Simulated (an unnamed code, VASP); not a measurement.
CaC2: VASP beside the unnamed code

Contents of INCAR:

```
  PREC = Accurate
  ENCUT = 1300
  EDIFF = 1E-6
  ISMEAR = 0
  SIGMA = 0.05
  LREAL = False
  LASPH = True
  NELM = 120
  ALGO = Normal
  ISIF = 2
  LWAVE = False
  LCHARG = False
  GGA = CA
  NBANDS = 16
  GGA_COMPAT = False
```

Contents of KPOINTS:

```
Automatic mesh
0
Gamma
  9 9 9
```

File POSCAR:

```
CaC2
1.0
    1.9443979843      1.1225986996      3.9538747767
   -1.9443979843      1.1225986996      3.9538747767
    0.0000000000     -2.2451973993      3.9538747767
Ca C
1 2
Direct
    0.0000000000      0.0000000000      0.0000000000
    0.5529150000      0.5529150000      0.5529150000
    0.4470850000      0.4470850000      0.4470850000
```

Input for the unnamed code:

```yaml
crystal:
  lattice:
    - [1.9443979843, 1.1225986996, 3.9538747767]
    - [-1.9443979843, 1.1225986996, 3.9538747767]
    - [0.0, -2.2451973993, 3.9538747767]
  atoms:
    - { symbol: Ca, position: [0.0, 0.0, 0.0] }
    - { symbol: C, position: [0.552915, 0.552915, 0.552915] }
    - { symbol: C, position: [0.447085, 0.447085, 0.447085] }
basis:
  ecutwfc: 420
kpoints:
  mp_grid: { grid: [9, 9, 9] }
hamiltonian:
  xc: lda
scf:
  occupations: { method: gaussian, width: 0.05 }
output:
  forces: true
  stress: true
  eigenvalues: true
```

Alike in both runs: task single point; functional LDA; k mesh 9 × 9 × 9; occupations gaussian, width 0.05 eV; no spin polarisation.

|  | VASP | unnamed code |
| --- | --- | --- |
| version | VASP 6.6.1 | unnamed code |
| potentials or method | VASP PAW LDA potentials, release 64 (Ca_sv, C_h) | scalar-relativistic, plane waves, PAW |
| plane-wave cutoff (eV) | 1300 | 420 |
| valence electrons in the cell | 18 | 18 |

```csv
,VASP,unnamed code,unnamed code less VASP
gap on the k mesh at the Fermi level (eV),2.65,2.66,+0.011
least direct gap on the mesh (eV),3.75,3.76,+0.004
pressure (GPa),-5.0,-5.3,-0.28
"traceless stress, the component that is largest in VASP (GPa)",-0.93,-0.99,-0.060
rms of the force components (eV/Å),0.167,0.184,+0.0170
```

LDA's correlation is that of Perdew and Zunger in VASP and of Perdew and Wang (1992) in the unnamed code. Atom by atom the forces differ by 0.017 eV/Å (rms over components).
